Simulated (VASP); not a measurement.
# TePt in VASP: settings compared

TePt is run at these levels: PBE0, PBEsol; tasks: single point.

Everything below comes from runs of VASP 6.6.1. Logs are shortened: lines on timing, memory, paths and dates and some standing lists are left out, and cuts for length are marked.

**1. The cell of the first run**

The structure is cubic, space group F-43m (No. 216). The conventional cell has a = 5.746 Å, b = 5.746 Å, c = 5.746 Å, α = 90.00°, β = 90.00°, γ = 90.00°. Within 3.3 Å of Te (site symmetry -43m) lie 4 Pt at 2.49 Å. Pt (site symmetry -43m) has 4 Te at 2.49 Å within 3.3 Å.

**2. Single point, PBE0**

Input file POSCAR:

```
TePt
1.0
    0.0000000000      2.8730281600      2.8730281600
    2.8730281600      0.0000000000      2.8730281600
    2.8730281600      2.8730281600      0.0000000000
Te Pt
1 1
Direct
    0.7500000000      0.7500000000      0.7500000000
    0.0000000000      0.0000000000      0.0000000000
```

Input file INCAR.step1:

```
PREC = Accurate
ENCUT = 400
EDIFF = 1E-5
ISMEAR = 1
SIGMA = 0.1
LREAL = F
LASPH = T
NELM = 120
ALGO = Normal
ISIF = 2
LWAVE = T
LCHARG = F
NBANDS = 15
GGA = PE
GGA_COMPAT = F
```

Input file INCAR.step2:

```
PREC = Accurate
ENCUT = 400
EDIFF = 1E-6
ISMEAR = 1
SIGMA = 0.1
LREAL = F
LASPH = T
NELM = 120
ALGO = Normal
ISIF = 2
LWAVE = F
LCHARG = F
GGA = PE
LHFCALC = T
AEXX = 0.25
PRECFOCK = Normal
NBANDS = 15
ISTART = 1
GGA_COMPAT = F
```

Input file KPOINTS:

```
Automatic mesh
0
Gamma
  4 4 4
```

Potentials or basis: VASP PAW PBE potentials, release 64 (Te, Pt).

The run is started by

```sh
cat potpaw_PBE.64/Te/POTCAR potpaw_PBE.64/Pt/POTCAR > POTCAR
cp INCAR.step1 INCAR
mpirun -np 1 vasp_std > vasp.out
cp INCAR.step2 INCAR
mpirun -np 1 vasp_std > vasp.out
```

OUTCAR:

```text
PREC = Accurate
   ENCUT = 400
   EDIFF = 1E-6
   ISMEAR = 1
   LREAL = F
   LASPH = T
   NELM = 120
   ISIF = 2
   GGA = PE
   LHFCALC = T
   AEXX = 0.25
   PRECFOCK = Normal
   ISTART = 1

 ion  position               nearest neighbor table
   1  0.750  0.750  0.750-   2 2.49   2 2.49   2 2.49   2 2.49
   2  0.000  0.000  0.000-   1 2.49   1 2.49   1 2.49   1 2.49

  LATTYP: Found a face centered cubic cell.
 ALAT       =     5.7460563200

  Lattice vectors:

 A1 = (   0.0000000000,   2.8730281600,   2.8730281600)
 A2 = (   2.8730281600,   0.0000000000,   2.8730281600)
 A3 = (   2.8730281600,   2.8730281600,   0.0000000000)

Analysis of symmetry for initial positions (statically):
=====================================================================
 Subroutine PRICEL returns:
 Original cell was already a primitive cell.

 Routine SETGRP: Setting up the symmetry group for a
 face centered cubic supercell.

 Subroutine GETGRP returns: Found 24 space group operations
 (whereof 24 operations were pure point group operations)
 out of a pool of 48 trial point group operations.

The static configuration has the point symmetry T_d .

Analysis of symmetry for dynamics (positions and initial velocities):
=====================================================================
 Subroutine PRICEL returns:
 Original cell was already a primitive cell.

 Routine SETGRP: Setting up the symmetry group for a
 face centered cubic supercell.

 Subroutine GETGRP returns: Found 24 space group operations
 (whereof 24 operations were pure point group operations)
 out of a pool of 48 trial point group operations.

The dynamic configuration has the point symmetry T_d .

 Subroutine INISYM returns: Found 24 space group operations
 (whereof 24 operations are pure point group operations),
 and found     1 'primitive' translations

----------------------------------------------------------------------------------------

                                     Primitive cell

  volume of cell :      47.4296

  direct lattice vectors                    reciprocal lattice vectors
     0.000000000  2.873028160  2.873028160    -0.174032405  0.174032405  0.174032405
     2.873028160  0.000000000  2.873028160     0.174032405 -0.174032405  0.174032405
     2.873028160  2.873028160  0.000000000     0.174032405  0.174032405 -0.174032405

  length of vectors
     4.063075389  4.063075389  4.063075389     0.301432967  0.301432967  0.301432967

  position of ions in fractional coordinates (direct lattice)
     0.750000000  0.750000000  0.750000000
     0.000000000  0.000000000  0.000000000

  ion indices of the primitive-cell ions
   primitive index   ion index
                 1           1
                 2           2

----------------------------------------------------------------------------------------

 KPOINTS: Automatic mesh

Automatic generation of k-mesh.
 Grid dimensions read from file:
 generate k-points for:    4    4    4

 Generating k-lattice:

  Cartesian coordinates                     Fractional coordinates (reciprocal lattice)
    -0.043508101  0.043508101  0.043508101     0.250000000  0.000000000  0.000000000
     0.043508101 -0.043508101  0.043508101     0.000000000  0.250000000  0.000000000
     0.043508101  0.043508101 -0.043508101     0.000000000  0.000000000  0.250000000

  Length of vectors
     0.075358242  0.075358242  0.075358242

  Shift w.r.t. Gamma in fractional coordinates (k-lattice)
     0.000000000  0.000000000  0.000000000

 Subroutine IBZKPT returns following result:
 ===========================================

 Found      8 irreducible k-points:

 Following reciprocal coordinates:
            Coordinates               Weight
  0.000000  0.000000  0.000000      1.000000
  0.250000  0.000000  0.000000      8.000000
  0.500000  0.000000  0.000000      4.000000
  0.250000  0.250000  0.000000      6.000000
  0.500000  0.250000  0.000000     24.000000
 -0.250000  0.250000  0.000000     12.000000
  0.500000  0.500000  0.000000      3.000000
 -0.250000  0.500000  0.250000      6.000000
   k-points           NKPTS =      8   k-points in BZ     NKDIM =     64   number of bands    NBANDS=     15
   number of dos      NEDOS =    301   number of ions     NIONS =      2
   total plane-waves  NPLWV =  21952
   dimension x,y,z NGX =    28 NGY =   28 NGZ =   28
   dimension x,y,z NGXF=    56 NGYF=   56 NGZF=   56
   ions per type =               1   1
   NGX,Y,Z   is equivalent  to a cutoff of  11.46, 11.46, 11.46 a.u.
   NGXF,Y,Z  is equivalent  to a cutoff of  22.91, 22.91, 22.91 a.u.
 SYSTEM =  unknown system
   PREC   = accura    normal or accurate (medium, high low for compatibility)
   ISTART =      1    job   : 0-new  1-cont  2-samecut
   ICHARG =      0    charge: 1-file 2-atom 10-const
   ISPIN  =      1    spin polarized calculation?
   LNONCOLLINEAR =      F non collinear calculations
   LSORBIT =      F    spin-orbit coupling
   LASPH  =      T    aspherical Exc in radial PAW
   ENCUT  =  400.0 eV  29.40 Ry    5.42 a.u.   6.63  6.63  6.63*2*pi/ulx,y,z
   NELM   =    120;   NELMIN=  2; NELMDL=  0     # of ELM steps
   EDIFF  = 0.1E-05   stopping-criterion for ELM
   LREAL  =      F    real-space projection
   EDIFFG = 0.1E-04   stopping-criterion for IOM
   NSW    =      0    number of steps for IOM
   IBRION =     -1    ionic relax: 0-MD 1-quasi-New 2-CG
   NFREE  =      0    steps in history (QN), initial steepest desc. (CG)
   ISIF   =      2    stress and relaxation
   ISYM   =      3    0-nonsym 1-usesym 2-fastsym
   POTIM  = 0.5000    time-step for ionic-motion
   TEBEG  =    0.0;   TEEND  =   0.0 temperature during run
   PSTRESS=    0.0 pullay stress
   NELECT =      16.0000    total number of electrons
   NUPDOWN=      -1.0000    fix difference up-down
   EMIN   =  10.00;   EMAX   =-10.00  energy-range for DOS
   EFERMI =   0.00;   METHOD = LEGACY
   ISMEAR =     1;   SIGMA  =   0.10  broadening in eV -4-tet -1-fermi 0-gaus
   EFERMI_NEDOS =   21; number of points for ismear=-14 and -15
   IALGO  =     38    algorithm
   IMIX   =      1    mixing-type and parameters
     AMIX     =   0.40;   BMIX     =  1.00
     AMIX_MAG =   1.60;   BMIX_MAG =  1.00
  volume/ion in A,a.u.               =      23.71       160.04
  Fermi-wavevector in a.u.,A,eV,Ry     =   1.139633  2.153594 17.670743  1.298763
  Thomas-Fermi vector in A             =   2.276336
   LORBIT       =      0    0 simple, 1 ext, 2 COOP (PROOUT), +10 PAW based schemes
   GGA     = PE    functional components
   LHFCALC =     T    Hartree Fock is set to
   PRECFOCK=normal    Normal, Fast or Accurate (Low or Medium for compatibility)
   ENCUT4O =  -1.0   cutoff for four orbital integrals eV
   NKREDX  =     1    reduce k-point grid by
   NKREDY  =     1    reduce k-point grid by
   NKREDZ  =     1    reduce k-point grid by
   AEXX    =    0.2500 exact exchange contribution
   HFSCREEN=    0.0000 screening length (either q_TF or 0.3 A-1)
   HFSCREENC=   0.0000 screening length for correlation (either q_TF or 0.3 A-1)
   ENCUTFOCK=  -1.0 apply spherical cutoff to Coloumb kernel
   IVDW    =     0    specifies the selected vdW correction
   LEPSILON=     F    determine dielectric tensor
   LRPA    =     F    only Hartree local field effects (RPA)
 non-spin polarized calculation
 Methfessel and Paxton  Order N= 1 SIGMA  =   0.10
  energy-cutoff  :      400.00
  volume of cell :       47.43
 maximum number of plane-waves:       878
 NGX is ok and might be reduce to    28
  NGX = 20; NGY = 20; NGZ = 20

 number of electron      16.0000002 magnetization

 Free energy of the ion-electron system (eV)
  ---------------------------------------------------
  ext. energy  EPLUGINS =         0.00000000
  ---------------------------------------------------
  free energy    TOTEN  =       -12.01271940 eV

  energy without entropy =      -12.00409821  energy(sigma->0) =      -12.00984567

 E-fermi :   7.2327     XC(G=0):  -8.2927

 val. band max:        7.2071887680   @ k =   0.5000   0.2500   0.0000
 cond. band min:       8.1760636492   @ k =   0.2500   0.2500   0.0000
 fundamental gap:      0.9688748812
 Fermi energy:         7.2327043166

 k-point     1 :       0.0000    0.0000    0.0000
  band No.  band energies     occupation
      1      -7.8423      2.00000
      2       0.7178      2.00000
      3       0.7178      2.00000
      4       0.7178      2.00000
      5       3.0886      2.00000
      6       3.0886      2.00000
      7      11.0342      0.00000
      8      11.8527      0.00000
      9      11.8527      0.00000
     10      11.8527      0.00000
     11      14.5318      0.00000
     12      14.5318      0.00000
     13      14.5318      0.00000
     14      17.7926      0.00000
     15      20.3158      0.00000

 k-point     2 :       0.2500    0.0000    0.0000
  band No.  band energies     occupation
      1      -7.2661      2.00000
      2       0.3486      2.00000
      3       0.9366      2.00000
      4       0.9366      2.00000
      5       3.0628      2.00000
      6       3.0628      2.00000
      7       6.6553      2.00000
      8      10.4123      0.00000
      9      10.4123      0.00000
     10      12.0710      0.00000
     11      15.6608      0.00000
     12      15.6608      0.00000
     13      15.6797      0.00000
     14      18.5076      0.00000
     15      19.6492      0.00000
[... 77 lines left out ...]
      3       2.0806      2.00000
      4       2.0806      2.00000
      5       3.3668      2.00000
      6       3.3919      2.00000
      7       3.7597      2.00000
      8       5.5127      2.00000
      9       5.5127      2.00000
     10      13.0924      0.00000
     11      13.1561      0.00000
     12      20.2781      0.00000
     13      20.8292      0.00000
     14      21.6104      0.00000
     15      21.6104      0.00000

 k-point     8 :      -0.2500    0.5000    0.2500
  band No.  band energies     occupation
      1      -6.0933      2.00000
      2       0.5775      2.00000
      3       0.6105      2.00000
      4       2.0148      2.00000
      5       3.0653      2.00000
      6       3.5203      2.00000
      7       3.9226      2.00000
      8       4.7328      2.00000
      9       6.3272      2.00000
     10      15.3557      0.00000
     11      15.5612      0.00000
     12      16.3514      0.00000
     13      16.4846      0.00000
     14      22.5524      0.00000
     15      22.7797      0.00000

------------------------ aborting loop because EDIFF is reached ----------------------------------------

  FORCE on cell =-STRESS in cart. coord.  units (eV):
  Direction    XX          YY          ZZ          XY          YZ          ZX
  --------------------------------------------------------------------------------------
  -------------------------------------------------------------------------------------
  Total        3.9751058      3.9751058      3.9751058     -0.0000000      0.0000000     -0.0000000
  in kB      134.2794743    134.2794743    134.2794743     -0.0000000      0.0000000     -0.0000000
  external PRESSURE =     134.2794743 kB  Pullay stress =       0.0000000 kB

 VOLUME and BASIS-vectors are now :
 -----------------------------------------------------------------------------
  energy-cutoff  :      400.00
  volume of cell :       47.43
      direct lattice vectors                 reciprocal lattice vectors
     0.000000000  2.873028160  2.873028160    -0.174032405  0.174032405  0.174032405
     2.873028160  0.000000000  2.873028160     0.174032405 -0.174032405  0.174032405
     2.873028160  2.873028160  0.000000000     0.174032405  0.174032405 -0.174032405

 POSITION                                       TOTAL-FORCE (eV/Angst)
 -----------------------------------------------------------------------------------
      4.30954      4.30954      4.30954        -0.000000     -0.000000     -0.000000
      0.00000      0.00000      0.00000         0.000000      0.000000      0.000000
 -----------------------------------------------------------------------------------
    total drift:                                0.000001     -0.000009     -0.000003

  FREE ENERGIE OF THE ION-ELECTRON SYSTEM (eV)
  ---------------------------------------------------
  free  energy   TOTEN  =       -12.0127193983 eV

  energy  without entropy=      -12.0040982131  energy(sigma->0) =      -12.00984567
```

Run time: 12 min. Hardware: 1 thread of Intel Xeon 8259CL, shared host; peak memory 0.17 GiB.

Results:

```
Free energy            : -12.0127 eV
Pressure               : 13.4 GPa
Band gap on the k mesh : zero (bands 8 and 9 overlap by 6.34 eV)
```

Caveat: the k points lie up to 0.47 Å⁻¹ apart, too coarse for converged energies and pressures of a metal; the PAW data sets were made with another functional, which shifts forces and pressure a little; spin-orbit coupling is left out, which moves the levels of the heavy elements.

**3. Single point, PBE0**

POSCAR is that of step 2.

Input file INCAR.step1:

```
SYSTEM = TePt
ALGO = Normal ; EDIFF = 1E-5
ENCUT = 400 ; GGA = PE
GGA_COMPAT = .FALSE. ; ISIF = 2
ISMEAR = 1 ; LASPH = .TRUE.
LREAL = .FALSE. ; LWAVE = .TRUE.
NBANDS = 15 ; NELM = 120
PREC = Accurate ; SIGMA = 0.1
```

Input file INCAR.step2:

```
SYSTEM = TePt
AEXX = 0.25 ; ALGO = Normal
EDIFF = 1E-6 ; ENCUT = 400
GGA = PE ; GGA_COMPAT = .FALSE.
ISIF = 2 ; ISMEAR = 1
ISTART = 1 ; LASPH = .TRUE.
LCHARG = .TRUE. ; LELF = .TRUE.
LHFCALC = .TRUE. ; LREAL = .FALSE.
LVHAR = .TRUE. ; LWAVE = .FALSE.
NBANDS = 15 ; NELM = 120
PREC = Accurate ; PRECFOCK = Normal
SIGMA = 0.1
```

Input file KPOINTS:

```
k-points
0
G
  4 4 4
  0 0 0
```

Potentials or basis: VASP PAW PBE potentials, release 64 (Te, Pt).

The run is started by

```sh
cat potpaw_PBE.64/Te/POTCAR potpaw_PBE.64/Pt/POTCAR > POTCAR
cp INCAR.step1 INCAR
mpirun -np 1 vasp_std > vasp.out
cp INCAR.step2 INCAR
mpirun -np 1 vasp_std > vasp.out
```

Wall time 11 min (1 thread of Intel Xeon 8259CL, shared host); peak memory 0.17 GiB.

The run converged. Its results:

```
Free energy            : -12.0127 eV
Pressure               : 13.4 GPa
Band gap on the k mesh : zero (bands 8 and 9 overlap by 6.34 eV)
```

Levels at points of the mesh, in eV from the Fermi level:
| k point | band 4 | band 5 | band 6 | band 7 | band 8 | band 9 | band 10 | band 11 |
| --- | --- | --- | --- | --- | --- | --- | --- | --- |
| (0.00, 0.00, 0.00) | -6.51 | -4.14 | -4.14 | 3.80 | 4.62 | 4.62 | 4.62 | 7.30 |
| (0.50, 0.00, 0.00) | -6.15 | -3.98 | -3.98 | -3.53 | 1.89 | 1.89 | 4.70 | 8.80 |
| (0.50, 0.50, 0.00) | -5.15 | -3.87 | -3.84 | -3.47 | -1.72 | -1.72 | 5.86 | 5.92 |

Caveat: the k points lie up to 0.47 Å⁻¹ apart, too coarse for converged energies and pressures of a metal; the PAW data sets were made with another functional, which shifts forces and pressure a little; spin-orbit coupling is left out, which moves the levels of the heavy elements.

**4. Single point, PBEsol**

Input file INCAR:

```
SYSTEM = TePt
ALGO = Normal
EDIFF = 1E-6
ENCUT = 500
GGA = PS
GGA_COMPAT = .FALSE.
ISIF = 2
ISMEAR = 1
LASPH = .TRUE.
LCHARG = .TRUE.
LELF = .TRUE.
LREAL = .FALSE.
LVHAR = .TRUE.
LWAVE = .FALSE.
NBANDS = 15
NELM = 120
PREC = Accurate
SIGMA = 0.1
```

Input file KPOINTS:

```
k-points
0
G
  11 11 11
  0 0 0
```

Input file POSCAR:

```
TePt
1.0
    0.0000000000      2.8730281600      2.8730281600
    2.8730281600      0.0000000000      2.8730281600
    2.8730281600      2.8730281600      0.0000000000
Te Pt
1 1
Direct
    0.7471350000      0.7463560000      0.7382700000
   -0.0094170000     -0.0028070000      0.0070460000
```

The run is started by

```sh
cat potpaw_PBE.64/Te/POTCAR potpaw_PBE.64/Pt/POTCAR > POTCAR
mpirun -np 1 vasp_std > vasp.out
```

Run time: 11 min. Hardware: 1 thread of Intel Xeon 8259CL, shared host; peak memory 0.58 GiB.

Results (log left out):

```
Free energy            : -10.3432 eV
Pressure               : 13.5 GPa
Largest force          : 0.991 eV/Å
Band gap on the k mesh : zero (bands 8 and 9 overlap by 4.62 eV)
```

Forces on the atoms (eV/Å):
```
Te   0.783  0.518 -0.316
Pt  -0.783 -0.518  0.316
```

Stress tensor (GPa, compression positive):
```
13.32  1.38 -2.57
 1.38 13.49 -4.02
-2.57 -4.02 13.57
```

Levels at points of the mesh, in eV from the Fermi level:
```csv
k point,band 4,band 5,band 6,band 7,band 8,band 9,band 10,band 11,band 12,band 13
"(0.00, 0.00, 0.00)",-5.64,-3.42,-3.41,2.30,3.11,3.24,3.41,5.78,5.79,5.82
```

Caveat: the cell stands under pressure; the PAW data sets were made with another functional, which shifts forces and pressure a little; spin-orbit coupling is left out, which moves the levels of the heavy elements.
